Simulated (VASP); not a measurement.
# LiAl3O (Pm-3m) in VASP: notebook

Runs on LiAl3O. Level: PBE. Tasks: single point, relaxation of cell and atoms.

All numbers are computed with VASP 6.6.1; they aren't measurements. Logs are shortened: lines on timing, memory, paths and dates and some standing lists are left out, and cuts for length are marked.

**1. The cell of the first run**

Symmetry: Pm-3m, No. 221, cubic system. Conventional cell: a = 4.280 Å, b = 4.280 Å, c = 4.280 Å, α = 90.00°, β = 90.00°, γ = 90.00°. Within 4.0 Å of Li (site symmetry m-3m) lie 12 Al at 3.03 Å and 8 O at 3.71 Å. Within 2.8 Å of Al (site symmetry 4/mmm) lie 2 O at 2.14 Å. O (site symmetry m-3m) has 6 Al at 2.14 Å within 2.8 Å.

The cell was generated, and may not be a known phase.

**2. Single point, PBE**

INCAR

```
SYSTEM = LiAl3O
ALGO     = Normal         ! electronic algorithm
EDIFF    = 1E-6           ! SCF threshold, eV
ENCUT    = 750            ! plane-wave cutoff, eV
GGA      = PE             ! functional
GGA_COMPAT= .FALSE.      
ISIF     = 2              ! what is computed and relaxed
ISMEAR   = 0              ! smearing method
LASPH    = .TRUE.         ! aspherical terms in the spheres
LCHARG   = .FALSE.        ! write CHGCAR
LREAL    = .FALSE.        ! projectors in reciprocal space
LWAVE    = .FALSE.        ! write WAVECAR
NBANDS   = 17             ! bands
NELM     = 120            ! most SCF steps
PREC     = Accurate       ! precision mode
SIGMA    = 0.2            ! smearing width, eV
```

KPOINTS

```
k-points
0
G
  4 4 4
  0 0 0
```

POSCAR

```
LiAl3O
1.0
    4.2802413696      0.0000000000      0.0000000000
    0.0000000000      4.2802413696      0.0000000000
    0.0000000000      0.0000000000      4.2802413696
Li Al O
1 3 1
Direct
    0.0000000000      0.0000000000      0.0000000000
    0.0000000000      0.5000000000      0.5000000000
    0.5000000000      0.0000000000      0.5000000000
    0.5000000000      0.5000000000      0.0000000000
    0.5000000000      0.5000000000      0.5000000000
```

Potentials or basis: VASP PAW PBE potentials, release 64 (Li_sv, Al, O).

On the command line:

```sh
$ cat potpaw_PBE.64/Li_sv/POTCAR potpaw_PBE.64/Al/POTCAR potpaw_PBE.64/O/POTCAR > POTCAR
$ mpirun -np 1 vasp_std > vasp.out
```

OUTCAR:

```text
SYSTEM = LiAl3O
   EDIFF = 1E-6
   ENCUT = 750
   GGA = PE
   ISIF = 2
   ISMEAR = 0
   LASPH = .TRUE.
   LREAL = .FALSE.
   NELM = 120
   PREC = Accurate

 ion  position               nearest neighbor table
   1  0.000  0.000  0.000-
   2  0.000  0.500  0.500-   5 2.14   5 2.14   3 3.03   4 3.03   3 3.03   3 3.03   4 3.03   4 3.03
                             4 3.03   3 3.03
   3  0.500  0.000  0.500-   5 2.14   5 2.14   2 3.03   4 3.03   2 3.03   4 3.03   4 3.03   4 3.03
                             2 3.03   2 3.03
   4  0.500  0.500  0.000-   5 2.14   5 2.14   2 3.03   2 3.03   3 3.03   3 3.03   3 3.03   3 3.03
                             2 3.03   2 3.03
   5  0.500  0.500  0.500-   2 2.14   3 2.14   4 2.14   4 2.14   3 2.14   2 2.14

  LATTYP: Found a simple cubic cell.
 ALAT       =     4.2802413696

  Lattice vectors:

 A1 = (   4.2802413696,   0.0000000000,   0.0000000000)
 A2 = (   0.0000000000,   4.2802413696,   0.0000000000)
 A3 = (   0.0000000000,   0.0000000000,   4.2802413696)

Analysis of symmetry for initial positions (statically):
=====================================================================
 Subroutine PRICEL returns:
 Original cell was already a primitive cell.

 Routine SETGRP: Setting up the symmetry group for a
 simple cubic supercell.

 Subroutine GETGRP returns: Found 48 space group operations
 (whereof 48 operations were pure point group operations)
 out of a pool of 48 trial point group operations.

The static configuration has the point symmetry O_h .

Analysis of symmetry for dynamics (positions and initial velocities):
=====================================================================
 Subroutine PRICEL returns:
 Original cell was already a primitive cell.

 Routine SETGRP: Setting up the symmetry group for a
 simple cubic supercell.

 Subroutine GETGRP returns: Found 48 space group operations
 (whereof 48 operations were pure point group operations)
 out of a pool of 48 trial point group operations.

The dynamic configuration has the point symmetry O_h .

 Subroutine INISYM returns: Found 48 space group operations
 (whereof 48 operations are pure point group operations),
 and found     1 'primitive' translations

----------------------------------------------------------------------------------------

                                     Primitive cell

  volume of cell :      78.4160

  direct lattice vectors                    reciprocal lattice vectors
     4.280241370  0.000000000  0.000000000     0.233631684  0.000000000  0.000000000
     0.000000000  4.280241370  0.000000000     0.000000000  0.233631684  0.000000000
     0.000000000  0.000000000  4.280241370     0.000000000  0.000000000  0.233631684

  length of vectors
     4.280241370  4.280241370  4.280241370     0.233631684  0.233631684  0.233631684

  position of ions in fractional coordinates (direct lattice)
     0.000000000  0.000000000  0.000000000
     0.000000000  0.500000000  0.500000000
     0.500000000  0.000000000  0.500000000
     0.500000000  0.500000000  0.000000000
     0.500000000  0.500000000  0.500000000

  ion indices of the primitive-cell ions
   primitive index   ion index
                 1           1
                 2           2
                 3           3
                 4           4
                 5           5

----------------------------------------------------------------------------------------

 KPOINTS: k-points

Automatic generation of k-mesh.
 Grid dimensions read from file:
 generate k-points for:    4    4    4

 Generating k-lattice:

  Cartesian coordinates                     Fractional coordinates (reciprocal lattice)
     0.058407921  0.000000000  0.000000000     0.250000000  0.000000000  0.000000000
     0.000000000  0.058407921  0.000000000     0.000000000  0.250000000  0.000000000
     0.000000000  0.000000000  0.058407921     0.000000000  0.000000000  0.250000000

  Length of vectors
     0.058407921  0.058407921  0.058407921

  Shift w.r.t. Gamma in fractional coordinates (k-lattice)
     0.000000000  0.000000000  0.000000000

 Subroutine IBZKPT returns following result:
 ===========================================

 Found     10 irreducible k-points:

 Following reciprocal coordinates:
            Coordinates               Weight
  0.000000  0.000000  0.000000      1.000000
  0.250000  0.000000  0.000000      6.000000
  0.500000  0.000000  0.000000      3.000000
  0.250000  0.250000  0.000000     12.000000
  0.500000  0.250000  0.000000     12.000000
  0.500000  0.500000  0.000000      3.000000
  0.250000  0.250000  0.250000      8.000000
  0.500000  0.250000  0.250000     12.000000
  0.500000  0.500000  0.250000      6.000000
  0.500000  0.500000  0.500000      1.000000
   k-points           NKPTS =     10   k-points in BZ     NKDIM =     10   number of bands    NBANDS=     17
   number of dos      NEDOS =    301   number of ions     NIONS =      5
   total plane-waves  NPLWV =  64000
   dimension x,y,z NGX =    40 NGY =   40 NGZ =   40
   dimension x,y,z NGXF=    80 NGYF=   80 NGZF=   80
   ions per type =               1   3   1
   NGX,Y,Z   is equivalent  to a cutoff of  15.54, 15.54, 15.54 a.u.
   NGXF,Y,Z  is equivalent  to a cutoff of  31.07, 31.07, 31.07 a.u.
 SYSTEM =  LiAl3O
   PREC   = accura    normal or accurate (medium, high low for compatibility)
   ISTART =      0    job   : 0-new  1-cont  2-samecut
   ICHARG =      2    charge: 1-file 2-atom 10-const
   ISPIN  =      1    spin polarized calculation?
   LNONCOLLINEAR =      F non collinear calculations
   LSORBIT =      F    spin-orbit coupling
   LASPH  =      T    aspherical Exc in radial PAW
   ENCUT  =  750.0 eV  55.12 Ry    7.42 a.u.   9.56  9.56  9.56*2*pi/ulx,y,z
   NELM   =    120;   NELMIN=  2; NELMDL= -5     # of ELM steps
   EDIFF  = 0.1E-05   stopping-criterion for ELM
   LREAL  =      F    real-space projection
   EDIFFG = 0.1E-04   stopping-criterion for IOM
   NSW    =      0    number of steps for IOM
   IBRION =     -1    ionic relax: 0-MD 1-quasi-New 2-CG
   NFREE  =      0    steps in history (QN), initial steepest desc. (CG)
   ISIF   =      2    stress and relaxation
   ISYM   =      2    0-nonsym 1-usesym 2-fastsym
   POTIM  = 0.5000    time-step for ionic-motion
   TEBEG  =    0.0;   TEEND  =   0.0 temperature during run
   PSTRESS=    0.0 pullay stress
   NELECT =      18.0000    total number of electrons
   NUPDOWN=      -1.0000    fix difference up-down
   EMIN   =  10.00;   EMAX   =-10.00  energy-range for DOS
   EFERMI =   0.00;   METHOD = LEGACY
   ISMEAR =     0;   SIGMA  =   0.20  broadening in eV -4-tet -1-fermi 0-gaus
   EFERMI_NEDOS =   21; number of points for ismear=-14 and -15
   IALGO  =     38    algorithm
   IMIX   =      4    mixing-type and parameters
     AMIX     =   0.40;   BMIX     =  1.00
     AMIX_MAG =   1.60;   BMIX_MAG =  1.00
  volume/ion in A,a.u.               =      15.68       105.84
  Fermi-wavevector in a.u.,A,eV,Ry     =   1.002376  1.894216 13.670563  1.004758
  Thomas-Fermi vector in A             =   2.134859
   LORBIT       =      0    0 simple, 1 ext, 2 COOP (PROOUT), +10 PAW based schemes
   GGA     = PE    functional components
   LHFCALC =     F    Hartree Fock is set to
   AEXX    =    0.0000 exact exchange contribution
   IVDW    =     0    specifies the selected vdW correction
   LEPSILON=     F    determine dielectric tensor
   LRPA    =     F    only Hartree local field effects (RPA)
 non-spin polarized calculation
 Gauss-broadening in eV      SIGMA  =   0.20
  energy-cutoff  :      750.00
  volume of cell :       78.42
 maximum number of plane-waves:      3743
 NGX is ok and might be reduce to    40
   NGX = 19   NGY = 19   NGZ = 19

 number of electron      18.0000004 magnetization

 Free energy of the ion-electron system (eV)
  ---------------------------------------------------
  ext. energy  EPLUGINS =         0.00000000
  ---------------------------------------------------
  free energy    TOTEN  =       -19.59977109 eV

  energy without entropy =      -19.55132327  energy(sigma->0) =      -19.57554718

 E-fermi :   5.9892     XC(G=0):  -9.5250

 val. band max:        5.8022781281   @ k =   0.5000   0.5000   0.5000
 cond. band min:       6.0013598302   @ k =   0.5000   0.2500   0.2500
 fundamental gap:      0.1990817021
 Fermi energy:         5.9892161479

 k-point     1 :       0.0000    0.0000    0.0000
  band No.  band energies     occupation
      1     -40.2792      2.00000
      2     -14.8193      2.00000
      3      -1.4303      2.00000
      4      -1.2798      2.00000
      5      -1.2798      2.00000
      6      -1.2798      2.00000
[... 9 lines left out ...]
     16      11.3650      0.00000
     17      11.3650      0.00000

 k-point     2 :       0.2500    0.0000    0.0000
  band No.  band energies     occupation
      1     -40.2792      2.00000
      2     -14.7902      2.00000
      3      -2.3966      2.00000
      4      -1.2072      2.00000
      5      -1.2072      2.00000
      6      -0.3425      2.00000
[... 9 lines left out ...]
     16      12.4900      0.00000
     17      13.4965      0.00000

 k-point     3 :       0.5000    0.0000    0.0000
  band No.  band energies     occupation
      1     -40.2791      2.00000
      2     -14.7607      2.00000
      3      -2.8567      2.00000
      4      -1.1309      2.00000
      5      -1.1309      2.00000
      6       0.2016      2.00000
[... 112 lines left out ...]
 k-point     9 :       0.5000    0.5000    0.2500
  band No.  band energies     occupation
      1     -40.2790      2.00000
      2     -14.6794      2.00000
      3      -2.3064      2.00000
      4      -2.3064      2.00000
      5      -1.6452      2.00000
      6       2.5189      2.00000
[... 9 lines left out ...]
     16      13.4000      0.00000
     17      13.6162      0.00000

 k-point    10 :       0.5000    0.5000    0.5000
  band No.  band energies     occupation
      1     -40.2789      2.00000
      2     -14.6532      2.00000
      3      -2.1078      2.00000
      4      -2.1078      2.00000
      5      -2.1078      2.00000
      6       2.7439      2.00000
[... 9 lines left out ...]
     16      15.6301      0.00000
     17      15.6301      0.00000

------------------------ aborting loop because EDIFF is reached ----------------------------------------

  FORCE on cell =-STRESS in cart. coord.  units (eV):
  Direction    XX          YY          ZZ          XY          YZ          ZX
  --------------------------------------------------------------------------------------
  -------------------------------------------------------------------------------------
  Total        0.0975804      0.0975804      0.0975804     -0.0000000      0.0000000     -0.0000000
  in kB        1.9937392      1.9937392      1.9937392     -0.0000000      0.0000000     -0.0000000
  external PRESSURE =       1.9937392 kB  Pullay stress =       0.0000000 kB

 VOLUME and BASIS-vectors are now :
 -----------------------------------------------------------------------------
  energy-cutoff  :      750.00
  volume of cell :       78.42
      direct lattice vectors                 reciprocal lattice vectors
     4.280241370  0.000000000  0.000000000     0.233631684  0.000000000  0.000000000
     0.000000000  4.280241370  0.000000000     0.000000000  0.233631684  0.000000000
     0.000000000  0.000000000  4.280241370     0.000000000  0.000000000  0.233631684

 POSITION                                       TOTAL-FORCE (eV/Angst)
 -----------------------------------------------------------------------------------
      0.00000      0.00000      0.00000         0.000000      0.000000      0.000000
      0.00000      2.14012      2.14012         0.000000      0.000000      0.000000
      2.14012      0.00000      2.14012         0.000000      0.000000      0.000000
      2.14012      2.14012      0.00000         0.000000      0.000000      0.000000
      2.14012      2.14012      2.14012         0.000000      0.000000      0.000000
 -----------------------------------------------------------------------------------
    total drift:                                0.000000      0.000000     -0.000000

  FREE ENERGIE OF THE ION-ELECTRON SYSTEM (eV)
  ---------------------------------------------------
  free  energy   TOTEN  =       -19.5997710932 eV

  energy  without entropy=      -19.5513232715  energy(sigma->0) =      -19.57554718
```

Wall time 20 s (1 thread of Intel Xeon 8481C, shared host); peak memory 0.23 GiB.

What came out:

* Free energy: -19.5998 eV
* Pressure: 0.2 GPa
* Band gap on the k mesh: zero (bands 9 and 10 overlap by 0.81 eV)

Levels at points of the mesh, in eV from the Fermi level:
| k point | band 6 | band 7 | band 8 | band 9 | band 10 | band 11 | band 12 | band 13 |
| --- | --- | --- | --- | --- | --- | --- | --- | --- |
| (0.00, 0.00, 0.00) | -7.27 | -1.68 | -1.68 | 0.50 | 0.50 | 0.50 | 4.75 | 4.75 |
| (0.50, 0.00, 0.00) | -5.79 | -3.06 | -0.29 | 0.19 | 0.19 | 0.96 | 2.53 | 2.53 |
| (0.50, 0.50, 0.00) | -3.65 | -3.23 | -2.28 | -2.28 | 1.35 | 1.35 | 3.26 | 3.67 |
| (0.50, 0.50, 0.50) | -3.25 | -3.25 | -3.25 | -0.19 | -0.19 | -0.19 | 0.77 | 1.76 |

Caveat: the k points lie up to 0.37 Å⁻¹ apart, too coarse for converged energies and pressures of a metal.

**3. Relaxation of cell and atoms, PBE**

This run uses another cell than the first one, of 11.77 Å³/atom.

INCAR

```
SYSTEM = LiAl3O
PREC = Accurate
ENCUT = 750
EDIFF = 1E-7
ISMEAR = 0
SIGMA = 0.2
LREAL = .FALSE.
LASPH = .TRUE.
NELM = 120
ALGO = Normal
ISIF = 3
LWAVE = .FALSE.
LCHARG = .FALSE.
GGA = PE
IBRION = 2
NSW = 36
EDIFFG = -0.08
GGA_COMPAT = .FALSE.
NELMIN = 4
```

KPOINTS

```
regular mesh
0
G
  4 4 4
  0 0 0
```

Edit POSCAR of step 2 so:

```diff
@@ -2,5 +2,5 @@
 1.0
-    4.2802413696      0.0000000000      0.0000000000
-    0.0000000000      4.2802413696      0.0000000000
-    0.0000000000      0.0000000000      4.2802413696
+    3.8901488700      0.0000000000      0.0000000000
+    0.0000000000      3.8901488700      0.0000000000
+    0.0000000000      0.0000000000      3.8901488700
 Li Al O
```

Potentials or basis: VASP PAW PBE potentials, release 64 (Li_sv, Al, O).

On the command line:

```sh
$ cat potpaw_PBE.64/Li_sv/POTCAR potpaw_PBE.64/Al/POTCAR potpaw_PBE.64/O/POTCAR > POTCAR
$ mpirun -np 1 vasp_std > vasp.out
```

It took 42 s on 1 thread of Intel Xeon 8481C, shared host; peak memory 0.21 GiB.

Results (log left out):

| Quantity | Value |
| --- | --- |
| Free energy | -19.5803 eV |
| Relaxed volume | 15.84 Å³/atom |
| Relaxed cell | a = 4.294 Å, b = 4.294 Å, c = 4.294 Å, α = 90.00°, β = 90.00°, γ = 90.00° |
| Space group after relaxing (to 0.1 Å) | Pm-3m (No. 221) |
| Energy gained by relaxing | 259.9 meV/atom |
| Ionic steps | 3 |
| Pressure after relaxing | -0.4 GPa |
| Band gap on the k mesh | zero (bands 9 and 10 overlap by 0.83 eV) |

Step by step:
| step | energy change (eV) | largest force (eV/Å) | pressure (GPa) | volume (Å³) |
| --- | --- | --- | --- | --- |
| 1 | 0.0000 | 0.0000 | 26.75 | 58.87 |
| 2 | -1.2958 | 0.0000 | 1.05 | 77.26 |
| 3 | -1.2996 | 0.0000 | -0.41 | 79.19 |

Final structure:
```
Li Al O
1.0
     4.29423    0.00000    0.00000
     0.00000    4.29423    0.00000
     0.00000    0.00000    4.29423
Li Al O
1 3 1
Direct
  0.00000 0.00000 0.00000
  0.00000 0.50000 0.50000
  0.50000 0.00000 0.50000
  0.50000 0.50000 0.00000
  0.50000 0.50000 0.50000
```

Levels at points of the mesh, in eV from the Fermi level:
```csv
k point,band 5,band 6,band 7,band 8,band 9,band 10,band 11,band 12,band 13
"(0.00, 0.00, 0.00)",-7.19,-7.19,-1.68,-1.68,0.51,0.51,0.51,4.72,4.72
"(0.50, 0.00, 0.00)",-7.04,-5.76,-3.02,-0.33,0.21,0.21,0.98,2.52,2.52
"(0.50, 0.50, 0.00)",-6.92,-3.61,-3.23,-2.25,-2.25,1.36,1.36,3.27,3.64
"(0.50, 0.50, 0.50)",-8.02,-3.20,-3.20,-3.20,-0.19,-0.19,-0.19,0.79,1.73
```

Caveat: the k points lie up to 0.37 Å⁻¹ apart in the final cell, too coarse for converged energies and pressures of a metal; the volume moved by over 15 % at a fixed basis, so the end points are rough.

The gap in the log of VASP goes by the Fermi energy; the results here count the filled bands.